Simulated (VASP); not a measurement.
A run of VASP 6.6.1 is set up as follows.

The input INCAR:

```
SYSTEM = Cu
ALGO = Fast
EDIFF = 1E-7
ENCUT = 520
GGA = PE
ISIF = 2
ISMEAR = 0
LASPH = .TRUE.
LCHARG = .TRUE.
LELF = .TRUE.
LREAL = .FALSE.
LVHAR = .TRUE.
LWAVE = .FALSE.
NBANDS = 42
NELM = 60
PREC = Accurate
SIGMA = 0.05
```

KPOINTS

```
k-points
0
G
  12 12 2
  0 0 0
```

File POSCAR:

```
Cu
1.0
    2.5036582226      0.0000000000      0.0000000000
   -1.2518291113      2.1682316232      0.0000000000
    0.0000000000      0.0000000000     24.5755892700
Cu
6
Direct
    0.3333333333      0.6666666667      0.7103855800
    0.6666666667      0.3333333333      0.5420091400
    0.0000000000      0.0000000000      0.6262355500
    0.3333333333      0.6666666667      0.4579908600
    0.6666666667      0.3333333333      0.2896144200
    0.0000000000      0.0000000000      0.3737644500
```

Potentials or basis: VASP PAW PBE potentials, release 64 (Cu).

Command:

```console
$ cat potpaw_PBE.64/Cu/POTCAR > POTCAR
$ mpirun -np 1 vasp_std > vasp.out
```

(1) What does it give for the band gap on the k mesh?

(2) What does it give for the largest force?

## Answers

(1) zero (bands 33 and 34 overlap by 5.26 eV).

(2) 0.218 eV/Å.

Caveat: there is no dipole correction, which matters where the two faces differ.

The PBE single point behind this (6 atoms in its input) needed 8.9 min of wall time on one MPI rank of AMD EPYC 7R43 (Zen 3). The host was shared with other jobs, which can slow a run.
